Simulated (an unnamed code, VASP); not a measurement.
MgSe: VASP beside the unnamed code

POSCAR

```
MgSe
1.0
    0.0000000000      2.9128391156      2.9128391156
    2.9128391156      0.0000000000      2.9128391156
    2.9128391156      2.9128391156      0.0000000000
Mg Se
1 1
Direct
    0.0000000000      0.0000000000      0.0000000000
    0.2500000000      0.2500000000      0.2500000000
```

Contents of INCAR.step1:

```
ALGO = Normal
EDIFF = 1E-5
ENCUT = 660
GGA = PE
GGA_COMPAT = F
ISMEAR = 0
LASPH = T
LCHARG = F
LREAL = F
LWAVE = T
NBANDS = 11
NELM = 120
PREC = Accurate
SIGMA = 0.01
```

INCAR.step2

```
ALGO = Normal
EDIFF = 1E-6
ENCUT = 660
GGA_COMPAT = F
ISIF = 2
ISMEAR = 0
ISTART = 1
LASPH = T
LCHARG = F
LMIXTAU = T
LREAL = F
LWAVE = F
METAGGA = R2SCAN
NBANDS = 11
NELM = 120
PREC = Accurate
SIGMA = 0.01
```

Contents of KPOINTS:

```
k-points
0
Gamma
  6 6 6
```

Input for the unnamed code:

```yaml
crystal:
  lattice:
    - [0.0, 2.9128391156, 2.9128391156]
    - [2.9128391156, 0.0, 2.9128391156]
    - [2.9128391156, 2.9128391156, 0.0]
  atoms:
    - { symbol: Mg, position: [0.0, 0.0, 0.0] }
    - { symbol: Se, position: [0.25, 0.25, 0.25] }
kpoints:
  mp_grid: { grid: [6, 6, 6] }
hamiltonian:
  xc: r2scan
scf:
  occupations: { method: fixed }
  n_extra_bands: 4
output:
  forces: true
  stress: true
  eigenvalues: true
```

Alike in both runs: task single point; functional r2SCAN; k mesh 6 × 6 × 6; no spin polarisation.

|  | VASP | unnamed code |
| --- | --- | --- |
| version | VASP 6.6.1 | unnamed code |
| potentials or method | VASP PAW PBE potentials, release 64 (Mg, Se) | plane waves, PAW |
| plane-wave cutoff (eV) | 660 | 500 |
| occupations | gaussian, width 0.01 eV | fixed |
| valence electrons in the cell | 8 | 26 |

|  | VASP | unnamed code | unnamed code less VASP |
| --- | --- | --- | --- |
| gap on the k mesh at the Fermi level (eV) | 3.62 | 3.63 | +0.014 |
| pressure (GPa) | 3.3 | 3.5 | +0.21 |

VASP's potentials were made for PBE, not for r2SCAN. VASP's potentials hold 8 valence electrons a cell and the unnamed code's 26, so a difference there can come from the potentials and not from the codes.

Run times:

|  | VASP | unnamed code |
| --- | --- | --- |
| wall time | not given | 2.1 s |
| run on | 1 core | 2 threads |
| processor | AMD EPYC 9R45 (Zen 5) | Arm Neoverse V1 |
| launch command | `mpirun -np 1 vasp_std > vasp.out` | `dft run input.yaml --threads 2 --pin off --max-ram 2764MiB --backend cpu --events-out ev --progress --plain --runs-dir out` |

Each run was timed once on a host shared with other jobs, which can slow it. A run may also have computed things that aren't shown. The unnamed code was a development build. These times show the scale of the cost.
